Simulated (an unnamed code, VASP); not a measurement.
Sc3H in VASP and in the unnamed code

Contents of INCAR:

```
  PREC = Accurate
  ENCUT = 600
  EDIFF = 1E-6
  ISMEAR = 0
  SIGMA = 0.1
  LREAL = F
  LASPH = T
  NELM = 80
  ALGO = Normal
  ISIF = 3
  LWAVE = F
  LCHARG = F
  GGA = PE
  IBRION = 2
  NSW = 90
  EDIFFG = -0.04
```

KPOINTS

```
regular mesh
0
Gamma
  6 6 6
```

File POSCAR:

```
Sc3H
1.0
   -1.9302913972      1.9302913972      4.3118197443
    1.9302913972     -1.9302913972      4.3118197443
    1.9302913972      1.9302913972     -4.3118197443
Sc H
3 1
Direct
    0.5000000000      0.5000000000      0.0000000000
    0.2500000000      0.7500000000      0.5000000000
    0.7500000000      0.2500000000      0.5000000000
    0.0000000000      0.0000000000      0.0000000000
```

Input for the unnamed code:

```yaml
crystal:
  lattice:
    - [-1.9302913972, 1.9302913972, 4.3118197443]
    - [1.9302913972, -1.9302913972, 4.3118197443]
    - [1.9302913972, 1.9302913972, -4.3118197443]
  atoms:
    - { symbol: Sc, position: [0.5, 0.5, 0.0] }
    - { symbol: Sc, position: [0.25, 0.75, 0.5] }
    - { symbol: Sc, position: [0.75, 0.25, 0.5] }
    - { symbol: H, position: [0.0, 0.0, 0.0] }
basis:
  ecutwfc: 420
kpoints:
  mp_grid: { grid: [6, 6, 6] }
hamiltonian:
  xc: pbe
scf:
  occupations: { method: gaussian, width: 0.1 }
  lower_state_search: "off"
output:
  forces: true
  stress: true
  eigenvalues: true
relax:
  adjacent_minimum: "off"
  f_tol: 0.04
  max_steps: 70
  cell: { stress_tol: 0.4 }
```

Alike in both runs: task relaxation of cell and atoms; functional PBE; k mesh 6 × 6 × 6; occupations gaussian, width 0.1 eV; no spin polarisation.

|  | VASP | unnamed code |
| --- | --- | --- |
| version | VASP 6.6.1 | unnamed code |
| potentials or method | VASP PAW PBE potentials, release 64 (Sc_sv, H), cutoff 600 eV | scalar-relativistic, plane waves, PAW |
| valence electrons in the cell | 34 | 34 |

```tsv
	VASP	unnamed code	unnamed code less VASP
gap on the k mesh at the Fermi level, each at its own relaxed structure (eV)	none	none	-
relaxed volume (Å³/atom)	20.36	20.45	+0.093
relaxed length of the cell vector where the two differ most in proportion (Å)	5.801	5.783	-0.0185
```

A gap of «none» marks a metal or a gap that the smearing closes.

The k mesh is coarse, so the values compare programs but aren't converged. Noted on VASP's run: the volume moved by over 15 %.

How long it took:

|  | VASP | unnamed code |
| --- | --- | --- |
| wall time | not given | 8.8 s |
| run on | 1 core | 1 thread |
| processor | AMD EPYC 9755 | Intel Xeon 6975P-C (Granite Rapids) |
| launch command | `mpirun -np 1 vasp_std > vasp.out` | `dft run input.yaml --threads 1 --pin off --max-ram 2560MiB --backend cpu --events-out ev --progress --plain --runs-dir out` |

Each run was timed once on a host shared with other jobs, which can slow it. The unnamed code's time covers its whole relaxation, of 6 steps. The unnamed code was a development build. These times show the scale of the cost.
